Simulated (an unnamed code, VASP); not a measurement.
# Pt: VASP beside the unnamed code

File INCAR:

```
  PREC = Accurate
  ENCUT = 520
  EDIFF = 1E-6
  ISMEAR = 0
  SIGMA = 0.15
  LREAL = F
  LASPH = T
  NELM = 80
  ALGO = Normal
  ISIF = 2
  LWAVE = F
  LCHARG = F
  GGA = PS
  NBANDS = 17
```

The input KPOINTS:

```
regular mesh
0
Gamma
  18 18 10
```

The input POSCAR:

```
Pt
1.0
    2.7888000000      0.0000000000      0.0000000000
   -1.3944000000      2.4151716461      0.0000000000
    0.0000000000      0.0000000000      4.7069219539
Pt
2
Direct
    0.6666666667      0.3333333333      0.7500000000
    0.3333333333      0.6666666667      0.2500000000
```

Input for the unnamed code:

```yaml
crystal:
  lattice:
    - [2.7888, 0.0, 0.0]
    - [-1.3944, 2.4151716461, 0.0]
    - [0.0, 0.0, 4.7069219539]
  atoms:
    - { symbol: Pt, position: [0.6666666667, 0.3333333333, 0.75] }
    - { symbol: Pt, position: [0.3333333333, 0.6666666667, 0.25] }
basis:
  ecutwfc: 420
kpoints:
  mp_grid: { grid: [18, 18, 10] }
hamiltonian:
  xc: pbesol
scf:
  occupations: { method: gaussian, width: 0.15 }
output:
  forces: true
  stress: true
  eigenvalues: true
```

Alike in both runs: task single point; functional PBEsol; k mesh 18 × 18 × 10; occupations gaussian, width 0.15 eV; no spin polarisation.

```csv
,VASP,unnamed code
version,VASP 6.6.1,unnamed code
potentials or method,"VASP PAW PBE potentials, release 64 (Pt)","scalar-relativistic, plane waves, PAW"
plane-wave cutoff (eV),520,420
valence electrons in the cell,20,36
```

The unnamed code gave:

| Item | Value |
| --- | --- |
| gap on the k mesh at the Fermi level (eV) | none |
| pressure (GPa) | -11.7 |
| traceless stress, the component that is largest in VASP (GPa) | 2.93 |

**Question.** What did VASP give for the same quantities?

**Answer.** gap on the k mesh at the Fermi level (eV): none; pressure (GPa): -12.1; traceless stress, the component that is largest in VASP (GPa): 2.81.

VASP's potentials were made for PBE, not for PBEsol. A gap of «none» marks a metal or a gap that the smearing closes. VASP's potentials hold 20 valence electrons a cell and the unnamed code's 36, so a difference there can come from the potentials and not from the codes.

Neither program's run includes spin-orbit coupling.

Time and hardware:

- unnamed code: 11 s of wall time on 1 thread of an Arm Neoverse N1, started by `dft run input.yaml --threads 1 --pin off --max-ram 2048MiB --backend cpu --events-out ev --progress --plain --runs-dir out`.

Each time is that of a single run on a shared host, so it is rough. A time includes anything else that the run computed. The unnamed code was a development build.
